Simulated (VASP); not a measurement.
**Si2As: single point with PBE**

Si2As:

```
Si As
1.0
    -1.64271    1.63604    4.56420
     1.64271   -1.63604    4.56420
     1.64271    1.63604   -4.56420
Si As
2 1
Direct
  0.68170 0.68170 0.00000
  0.31830 0.31830 0.00000
  0.00000 0.00000 0.00000
```

The cell was generated, and may not be a known phase.

```
Program                : VASP 6.6.1
Task                   : single point
Functional             : PBE
Potentials or basis    : VASP PAW PBE potentials, release 64 (Si, As)
Cutoff                 : 500 eV
k mesh                 : 8 × 8 × 8
Occupations            : gaussian, width 0.2 eV
Spin                   : no spin polarisation
Dipole correction      : no
Further INCAR settings : ALGO = Normal; EDIFF = 1e-06; NBANDS = 14
```

```
Pressure               : 0.0 GPa
Largest force          : 0.059 eV/Å
Band gap on the k mesh : zero (an odd number of electrons rules out a gap without spin polarisation)
```

Forces on the atoms (eV/Å):
```
Si   0.000  0.000  0.059
Si   0.000  0.000 -0.059
As   0.000  0.000  0.000
```

Stress tensor (GPa, compression positive):
```
 0.06  0.00  0.00
 0.00  0.31  0.00
 0.00  0.00 -0.24
```

Levels at points of the mesh, in eV from the Fermi level:
| k point | band 4 | band 5 | band 6 | band 7 | band 8 | band 9 |
| --- | --- | --- | --- | --- | --- | --- |
| (0.00, 0.00, 0.00) | -0.29 | -0.21 | -0.19 | -0.09 | 0.27 | 0.59 |
| (0.50, 0.00, 0.00) | -6.31 | -0.34 | -0.31 | 1.01 | 2.27 | 3.67 |
| (0.00, 0.50, 0.00) | -6.33 | -0.36 | -0.32 | 1.07 | 2.34 | 3.73 |
| (0.50, 0.50, 0.00) | -6.12 | -5.00 | -4.84 | -1.37 | -0.85 | -0.62 |
| (0.50, 0.50, 0.50) | -1.86 | -1.77 | 0.11 | 2.41 | 2.81 | 3.53 |

It took 100 s on 1 thread of Intel(R) Xeon(R) Processor (Emerald Rapids) (shared host), peak memory 0.26 GiB.

Caveat: an odd number of electrons without spin polarisation forces a metal; a magnetic or distorted state may lie lower.
